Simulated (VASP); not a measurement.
# HfB in VASP: single point with PBE

Aim: the single point of HfB with PBE.

All numbers are computed with VASP 6.6.1; they aren't measurements. Logs are shortened: lines on timing, memory, paths and dates and some standing lists are left out, and cuts for length are marked.

## 1. The cell of the first run

The cell holds a slab with vacuum, 8 atoms: a = 3.418 Å, b = 3.418 Å, c = 24.768 Å, α = 90.00°, β = 90.00°, γ = 120.00°.

## 2. Single point, PBE

Input file INCAR:

```
PREC = Accurate ; ENCUT = 420
EDIFF = 1E-6 ; ISMEAR = 0
SIGMA = 0.1 ; LREAL = False
LASPH = True ; NELM = 120
ALGO = Normal ; ISIF = 2
LWAVE = False ; LCHARG = False
LDIPOL = True ; IDIPOL = 3
DIPOL = 0.5 0.5 0.500 ; GGA = PE
NBANDS = 36 ; GGA_COMPAT = False
NELMDL = -8
```

Input file KPOINTS:

```
regular mesh
0
Gamma
  12 12 1
```

Input file POSCAR:

```
HfB
1.0
    3.4180103421      0.0000000000      0.0000000000
   -1.7090051710      2.9600837866      0.0000000000
    0.0000000000      0.0000000000     24.7677781526
Hf B
4 4
Direct
    0.3333333333      0.6666666667      0.3094706785
    0.0000000000      0.0000000000      0.4154787155
    0.6666666667      0.3333333333      0.5287901334
    0.3333333333      0.6666666667      0.6400432230
    0.6666666667      0.3333333333      0.3555400069
    0.3333333333      0.6666666667      0.4719769437
    0.0000000000      0.0000000000      0.5867756381
    0.6666666667      0.3333333333      0.6919246609
```

Potentials or basis: VASP PAW PBE potentials, release 64 (Hf_pv, B).

Command:

```sh
$ cat potpaw_PBE.64/Hf_pv/POTCAR potpaw_PBE.64/B/POTCAR > POTCAR
$ mpirun -np 1 vasp_std > vasp.out
```

OUTCAR:

```text
PREC = Accurate
   ENCUT = 420
   EDIFF = 1E-6
   ISMEAR = 0
   LREAL = False
   LASPH = True
   NELM = 120
   ISIF = 2
   GGA = PE
   NELMDL = -8

 ion  position               nearest neighbor table
   1  0.333  0.667  0.309-   5 2.28   5 2.28   5 2.28   2 3.28   2 3.28   2 3.28
   2  0.000  0.000  0.415-   6 2.42   6 2.42   6 2.42   5 2.47   5 2.47   5 2.47   1 3.28   1 3.28
                             1 3.28   3 3.43   3 3.43   3 3.43
   3  0.667  0.333  0.529-   6 2.42   6 2.42   6 2.42   7 2.44   7 2.44   7 2.44   4 3.39   4 3.39
                             4 3.39   2 3.43   2 3.43   2 3.43
   4  0.333  0.667  0.640-   8 2.35   8 2.35   8 2.35   7 2.37   7 2.37   7 2.37   3 3.39   3 3.39
                             3 3.39
   5  0.667  0.333  0.356-   1 2.28   1 2.28   1 2.28   2 2.47   2 2.47   2 2.47
   6  0.333  0.667  0.472-   2 2.42   2 2.42   2 2.42   3 2.42   3 2.42   3 2.42
   7  0.000  0.000  0.587-   4 2.37   4 2.37   4 2.37   3 2.44   3 2.44   3 2.44
   8  0.667  0.333  0.692-   4 2.35   4 2.35   4 2.35

  LATTYP: Found a hexagonal cell.
 ALAT       =     3.4180103421
 C/A-ratio  =     7.2462560594

  Lattice vectors:

 A1 = (   3.4180103421,   0.0000000000,   0.0000000000)
 A2 = (  -1.7090051710,   2.9600837866,   0.0000000000)
 A3 = (   0.0000000000,   0.0000000000,  24.7677781526)

Analysis of symmetry for initial positions (statically):
=====================================================================
 Subroutine PRICEL returns:
 Original cell was already a primitive cell.

 Routine SETGRP: Setting up the symmetry group for a
 hexagonal supercell.

 Subroutine GETGRP returns: Found  6 space group operations
 (whereof  6 operations were pure point group operations)
 out of a pool of 24 trial point group operations.

The static configuration has the point symmetry C_3v.

Analysis of symmetry for dynamics (positions and initial velocities):
=====================================================================
 Subroutine PRICEL returns:
 Original cell was already a primitive cell.

 Routine SETGRP: Setting up the symmetry group for a
 hexagonal supercell.

 Subroutine GETGRP returns: Found  6 space group operations
 (whereof  6 operations were pure point group operations)
 out of a pool of 24 trial point group operations.

The dynamic configuration has the point symmetry C_3v.

 Subroutine INISYM returns: Found  6 space group operations
 (whereof  6 operations are pure point group operations),
 and found     1 'primitive' translations

----------------------------------------------------------------------------------------

                                     Primitive cell

  volume of cell :     250.5904

  direct lattice vectors                    reciprocal lattice vectors
     3.418010342  0.000000000  0.000000000     0.292567868  0.168914138  0.000000000
    -1.709005171  2.960083787  0.000000000     0.000000000  0.337828275  0.000000000
     0.000000000  0.000000000 24.767778153     0.000000000  0.000000000  0.040375039

  length of vectors
     3.418010342  3.418010342 24.767778153     0.337828275  0.337828275  0.040375039

  position of ions in fractional coordinates (direct lattice)
     0.333333333  0.666666667  0.309470678
     0.000000000  0.000000000  0.415478716
     0.666666667  0.333333333  0.528790133
     0.333333333  0.666666667  0.640043223
     0.666666667  0.333333333  0.355540007
     0.333333333  0.666666667  0.471976944
     0.000000000  0.000000000  0.586775638
     0.666666667  0.333333333  0.691924661

  ion indices of the primitive-cell ions
   primitive index   ion index
                 1           1
                 2           2
                 3           3
                 4           4
                 5           5
                 6           6
                 7           7
                 8           8

----------------------------------------------------------------------------------------

 KPOINTS: regular mesh

Automatic generation of k-mesh.
 Grid dimensions read from file:
 generate k-points for:   12   12    1

 Generating k-lattice:

  Cartesian coordinates                     Fractional coordinates (reciprocal lattice)
     0.024380656  0.014076178  0.000000000     0.083333333  0.000000000  0.000000000
     0.000000000  0.028152356  0.000000000     0.000000000  0.083333333  0.000000000
     0.000000000  0.000000000  0.040375039     0.000000000  0.000000000  1.000000000

  Length of vectors
     0.028152356  0.028152356  0.040375039

  Shift w.r.t. Gamma in fractional coordinates (k-lattice)
     0.000000000  0.000000000  0.000000000

 Subroutine IBZKPT returns following result:
 ===========================================

 Found     19 irreducible k-points:

 Following reciprocal coordinates:
            Coordinates               Weight
  0.000000  0.000000  0.000000      1.000000
  0.083333 -0.000000  0.000000      6.000000
  0.166667 -0.000000  0.000000      6.000000
  0.250000 -0.000000  0.000000      6.000000
  0.333333 -0.000000  0.000000      6.000000
  0.416667 -0.000000  0.000000      6.000000
[... 11 lines left out ...]
  0.333333  0.250000  0.000000     12.000000
  0.333333  0.333333  0.000000      2.000000
   k-points           NKPTS =     19   k-points in BZ     NKDIM =     19   number of bands    NBANDS=     36
   number of dos      NEDOS =    301   number of ions     NIONS =      8
   total plane-waves  NPLWV =  96768
   dimension x,y,z NGX =    24 NGY =   24 NGZ =  168
   dimension x,y,z NGXF=    48 NGYF=   48 NGZF=  336
   ions per type =               4   4
   NGX,Y,Z   is equivalent  to a cutoff of  11.67, 11.67, 11.28 a.u.
   NGXF,Y,Z  is equivalent  to a cutoff of  23.35, 23.35, 22.55 a.u.
 SYSTEM =  unknown system
   PREC   = accura    normal or accurate (medium, high low for compatibility)
   ISTART =      0    job   : 0-new  1-cont  2-samecut
   ICHARG =      2    charge: 1-file 2-atom 10-const
   ISPIN  =      1    spin polarized calculation?
   LNONCOLLINEAR =      F non collinear calculations
   LSORBIT =      F    spin-orbit coupling
   LASPH  =      T    aspherical Exc in radial PAW
   ENCUT  =  420.0 eV  30.87 Ry    5.56 a.u.   5.71  5.71 41.39*2*pi/ulx,y,z
   NELM   =    120;   NELMIN=  2; NELMDL= -8     # of ELM steps
   EDIFF  = 0.1E-05   stopping-criterion for ELM
   LREAL  =      F    real-space projection
   EDIFFG = 0.1E-04   stopping-criterion for IOM
   NSW    =      0    number of steps for IOM
   IBRION =     -1    ionic relax: 0-MD 1-quasi-New 2-CG
   NFREE  =      0    steps in history (QN), initial steepest desc. (CG)
   ISIF   =      2    stress and relaxation
   ISYM   =      2    0-nonsym 1-usesym 2-fastsym
   POTIM  = 0.5000    time-step for ionic-motion
   TEBEG  =    0.0;   TEEND  =   0.0 temperature during run
   PSTRESS=    0.0 pullay stress
   NELECT =      52.0000    total number of electrons
   NUPDOWN=      -1.0000    fix difference up-down
   EMIN   =  10.00;   EMAX   =-10.00  energy-range for DOS
   EFERMI =   0.00;   METHOD = LEGACY
   ISMEAR =     0;   SIGMA  =   0.10  broadening in eV -4-tet -1-fermi 0-gaus
   EFERMI_NEDOS =   21; number of points for ismear=-14 and -15
   IALGO  =     38    algorithm
   IMIX   =      4    mixing-type and parameters
     AMIX     =   0.40;   BMIX     =  1.00
     AMIX_MAG =   1.60;   BMIX_MAG =  1.00
  volume/ion in A,a.u.               =      31.32       211.38
  Fermi-wavevector in a.u.,A,eV,Ry     =   0.969217  1.831555 12.781069  0.939382
  Thomas-Fermi vector in A             =   2.099251
   LORBIT       =      0    0 simple, 1 ext, 2 COOP (PROOUT), +10 PAW based schemes
   GGA     = PE    functional components
   LHFCALC =     F    Hartree Fock is set to
   AEXX    =    0.0000 exact exchange contribution
   IVDW    =     0    specifies the selected vdW correction
   LEPSILON=     F    determine dielectric tensor
   LRPA    =     F    only Hartree local field effects (RPA)
 non-spin polarized calculation
 Gauss-broadening in eV      SIGMA  =   0.10
  energy-cutoff  :      420.00
  volume of cell :      250.59
 maximum number of plane-waves:      4916
 NGX is ok and might be reduce to    24
   NGX = 11   NGY = 11   NGZ = 83

 dipolmoment           0.000000      0.000000     -0.051817 electrons x Angstroem

 number of electron      51.9999997 magnetization

 dipolmoment           0.000000      0.000000      0.075237 electrons x Angstroem

 Free energy of the ion-electron system (eV)
  ---------------------------------------------------
  ext. energy  EPLUGINS =         0.00000000
  ---------------------------------------------------
  free energy    TOTEN  =       -65.65559972 eV

  energy without entropy =      -65.63025576  energy(sigma->0) =      -65.64292774

 E-fermi :  -0.3520     XC(G=0):  -6.1601

 val. band max:       -0.3676896619   @ k =   0.4167   0.1667   0.0000
 cond. band min:      -0.3280939608   @ k =   0.3333   0.0833   0.0000
 fundamental gap:      0.0395957011
 Fermi energy:        -0.3520377279

 k-point     1 :       0.0000    0.0000    0.0000
  band No.  band energies     occupation
      1     -31.0394      2.00000
      2     -30.6743      2.00000
      3     -30.6743      2.00000
      4     -30.0035      2.00000
      5     -29.8672      2.00000
      6     -29.7757      2.00000
[... 28 lines left out ...]
     35       3.3622      0.00000
     36       3.5058      0.00000

 k-point     2 :       0.0833   -0.0000    0.0000
  band No.  band energies     occupation
      1     -31.0358      2.00000
      2     -30.6968      2.00000
      3     -30.6796      2.00000
      4     -29.9970      2.00000
      5     -29.8656      2.00000
      6     -29.7979      2.00000
[... 28 lines left out ...]
     35       3.4782      0.00000
     36       3.5680      0.00000
[... 622 lines left out ...]
     35       4.1989      0.00000
     36       4.4488      0.00000

 k-point    19 :       0.3333    0.3333    0.0000
  band No.  band energies     occupation
      1     -30.9783      2.00000
      2     -30.9103      2.00000
      3     -30.8956      2.00000
      4     -30.0137      2.00000
      5     -30.0041      2.00000
      6     -29.9198      2.00000
[... 28 lines left out ...]
     35       3.8318      0.00000
     36       4.3471      0.00000

------------------------ aborting loop because EDIFF is reached ----------------------------------------

 vacuum level on the upper side and lower side of the slab       (xc-potential included)         0.299        -0.998

  FORCE on cell =-STRESS in cart. coord.  units (eV):
  Direction    XX          YY          ZZ          XY          YZ          ZX
  --------------------------------------------------------------------------------------
  -------------------------------------------------------------------------------------
  Total       -0.5281062     -0.5281062     -0.0383706     -0.0000000      0.0000000     -0.0000000
  in kB       -3.3765052     -3.3765052     -0.2453267     -0.0000000      0.0000000     -0.0000000
  external PRESSURE =      -2.3327790 kB  Pullay stress =       0.0000000 kB

 VOLUME and BASIS-vectors are now :
 -----------------------------------------------------------------------------
  energy-cutoff  :      420.00
  volume of cell :      250.59
      direct lattice vectors                 reciprocal lattice vectors
     3.418010342  0.000000000  0.000000000     0.292567868  0.168914138  0.000000000
    -1.709005171  2.960083787  0.000000000     0.000000000  0.337828275  0.000000000
     0.000000000  0.000000000 24.767778153     0.000000000  0.000000000  0.040375039

 POSITION                                       TOTAL-FORCE (eV/Angst)
 -----------------------------------------------------------------------------------
     -0.00000      1.97339      7.66490        -0.000000     -0.000000      0.036993
      0.00000      0.00000     10.29048         0.000000     -0.000000     -0.010269
      1.70901      0.98669     13.09696         0.000000     -0.000000      0.010864
     -0.00000      1.97339     15.85245        -0.000000      0.000000     -0.039304
      1.70901      0.98669      8.80594         0.000000     -0.000000     -0.032415
     -0.00000      1.97339     11.68982         0.000000      0.000000     -0.005387
      0.00000      0.00000     14.53313         0.000000     -0.000000     -0.005360
      1.70901      0.98669     17.13744        -0.000000     -0.000000      0.044878
 -----------------------------------------------------------------------------------
    total drift:                                0.000000      0.000000     -0.011674

  FREE ENERGIE OF THE ION-ELECTRON SYSTEM (eV)
  ---------------------------------------------------
  free  energy   TOTEN  =       -65.6555997158 eV

  energy  without entropy=      -65.6302557644  energy(sigma->0) =      -65.64292774

 vacuum level on the upper side and lower side of the slab         4.703         3.372
```

It took 6.1 min on 1 thread of Intel Xeon 8481C, shared host; peak memory 0.35 GiB.

Results:

| Quantity | Value |
| --- | --- |
| Free energy | -65.6556 eV |
| Largest force | 0.045 eV/Å |
| Band gap on the k mesh | zero (bands 26 and 27 overlap by 0.29 eV) |

Forces on the atoms (eV/Å):
```
Hf   0.000  0.000  0.037
Hf   0.000  0.000 -0.010
Hf   0.000  0.000  0.011
Hf   0.000  0.000 -0.039
B    0.000  0.000 -0.032
B    0.000  0.000 -0.005
B    0.000  0.000 -0.005
B    0.000  0.000  0.045
```

Levels at points of the mesh, in eV from the Fermi level:
| k point | band 23 | band 24 | band 25 | band 26 | band 27 | band 28 | band 29 | band 30 |
| --- | --- | --- | --- | --- | --- | --- | --- | --- |
| (0.00, 0.00, 0.00) | -0.91 | -0.33 | 0.21 | 0.21 | 1.15 | 1.57 | 1.57 | 2.48 |
| (0.50, 0.00, 0.00) | -1.24 | -1.08 | -0.71 | -0.42 | 0.29 | 0.34 | 1.61 | 1.69 |

Caveat: spin-orbit coupling is left out, which moves the levels of the heavy elements.

The gap in the log of VASP goes by the Fermi energy; the results here count the filled bands.